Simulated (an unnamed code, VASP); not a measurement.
# Li2S: VASP beside the unnamed code

```xyz
3
Lattice="0.0000 2.9003 2.9003 2.9003 0.0000 2.9003 2.9003 2.9003 0.0000" Properties=species:S:1:pos:R:3 pbc="T T T"
S     0.0000    0.0000    0.0000
Li    4.3504    4.3504    4.3504
Li    1.4501    1.4501    1.4501
```

Change from the starting cell: volume scaled by 1.06.

Alike in both runs: task single point; functional PBE; k mesh 8 × 8 × 8; occupations fermi-dirac, width 0.05 eV; no spin polarisation.

```csv
,VASP,unnamed code
version,VASP 6.6.1,unnamed code
potentials or method,"VASP PAW PBE potentials, release 64 (S, Li_sv), cutoff 750 eV","all-electron LAPW, scalar-relativistic"
```

The unnamed code gave:

* gap on the k mesh at the Fermi level (eV): 3.42
* least direct gap on the mesh (eV): 4.00
* pressure (GPa): -1.8

Q: What did VASP give for the same quantities?

A: gap on the k mesh at the Fermi level (eV): 3.42; least direct gap on the mesh (eV): 4.00; pressure (GPa): -2.1.

The unnamed code ran all-electron here, and VASP with PAW potentials.

Time and hardware:

|  | VASP | unnamed code |
| --- | --- | --- |
| wall time | not given | 1.6 s |
| run on | 1 core | 2 threads |
| processor | AMD EPYC 7R43 (Zen 3) | Arm Neoverse V1 |
| launch command | `mpirun -np 1 vasp_std > vasp.out` | `dft run input.yaml --threads 2 --pin off --max-ram 6144MiB --backend cpu --events-out ev --progress --plain --runs-dir out` |

Each run was timed once on a shared host, so it is rough. A run may also have computed things that aren't shown. The unnamed code was a development build.
